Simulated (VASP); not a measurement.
Here is a VASP 6.6.1 calculation.

File INCAR:

```
SYSTEM = MgSi
ALGO     = Normal         ! electronic algorithm
EDIFF    = 1E-7           ! SCF threshold, eV
ENCUT    = 520            ! plane-wave cutoff, eV
GGA      = PS             ! functional
ISIF     = 2              ! what is computed and relaxed
ISMEAR   = 1              ! smearing method
LASPH    = .TRUE.         ! aspherical terms in the spheres
LCHARG   = .TRUE.         ! write CHGCAR
LELF     = .TRUE.         ! ELF
LREAL    = .FALSE.        ! projectors in reciprocal space
LVHAR    = .TRUE.       
LWAVE    = .FALSE.        ! write WAVECAR
NBANDS   = 10             ! bands
NELM     = 60             ! most SCF steps
PREC     = Accurate       ! precision mode
SIGMA    = 0.1            ! smearing width, eV
```

Contents of KPOINTS:

```
k-points
0
G
  7 7 5
  0 0 0
```

POSCAR

```
MgSi
1.0
    2.9120700000     -0.0222400000     -0.0116100000
   -0.0222400000      2.9116100000     -0.0009500000
   -0.0163700000     -0.0013400000      4.0668600000
Mg Si
1 1
Direct
    0.0639900000      0.9788700000      0.9916700000
    0.5234821315      0.4966419797      0.4843843028
```

Potentials or basis: VASP PAW PBE potentials, release 64 (Mg, Si).

Run with:

```sh
$ cat potpaw_PBE.64/Mg/POTCAR potpaw_PBE.64/Si/POTCAR > POTCAR
$ mpirun -np 1 vasp_std > vasp.out
```

Q: What does it give for the band gap on the k mesh?

A: Zero (band 3 reaches 10.77 eV, above the bottom of band 4 at 4.80 eV).

Q: Predict the pressure.

A: -1.4 GPa.

Stress tensor (GPa, compression positive):
```
-2.94  0.04  0.52
 0.04 -2.88 -0.04
 0.52 -0.04  1.76
```

Caveat: the PAW data sets were made with another functional, which shifts forces and pressure a little.

The PBEsol single point behind this (2 atoms in its input) took 15 s of wall time on one MPI rank of Intel Xeon 6975P-C. The host was shared, so the time is rough.
